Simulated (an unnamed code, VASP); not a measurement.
**H5Pt2 in VASP and in the unnamed code**

```xyz
7
Lattice="3.4157 0.0000 0.0000 0.0000 3.4157 0.0000 0.0000 0.0000 6.1995" Properties=species:S:1:pos:R:3 pbc="T T T"
H     2.7182    2.7182    4.8820
H     0.6975    0.6975    4.8820
H     0.6975    2.7182    4.8820
H     2.7182    0.6975    4.8820
H     1.7079    1.7079    2.2271
Pt    1.7079    0.0000    1.8426
Pt    0.0000    1.7079    1.8426
```

Alike in both runs: task relaxation of cell and atoms; functional PBE; k mesh 6 × 6 × 4; occupations gaussian, width 0.1 eV; no spin polarisation.

```csv
,VASP,unnamed code
version,VASP 6.6.1,unnamed code
potentials or method,"VASP PAW PBE potentials, release 64 (H, Pt)","scalar-relativistic, plane waves, PAW"
plane-wave cutoff (eV),600,420
valence electrons in the cell,25,41
```

|  | VASP | unnamed code | unnamed code less VASP |
| --- | --- | --- | --- |
| gap on the k mesh at the Fermi level, each at its own relaxed structure (eV) | none | none | - |
| relaxed volume (Å³/atom) | 9.16 | 9.80 | +0.639 |
| relaxed length of the cell vector where the two differ most in proportion (Å) | 4.038 | 4.320 | +0.2817 |

A gap of «none» marks a metal or a gap that the smearing closes. One of these differences is far larger than is usual between the two programs; its cause wasn't traced. VASP's potentials hold 25 valence electrons a cell and the unnamed code's 41, so a difference there can come from the potentials and not from the codes.

Spin-orbit coupling is off throughout.

Cost of the runs:

- unnamed code: 118 s of wall time on 1 thread of an Arm Neoverse V2, started by `dft run input.yaml --threads 1 --pin off --max-ram 2560MiB --backend cpu --events-out ev --progress --plain --runs-dir out`.

Each time is that of a single run on a shared host, so it is rough. The unnamed code's time covers its whole relaxation, of 25 steps. The unnamed code was a development build. These times show the scale of the cost.
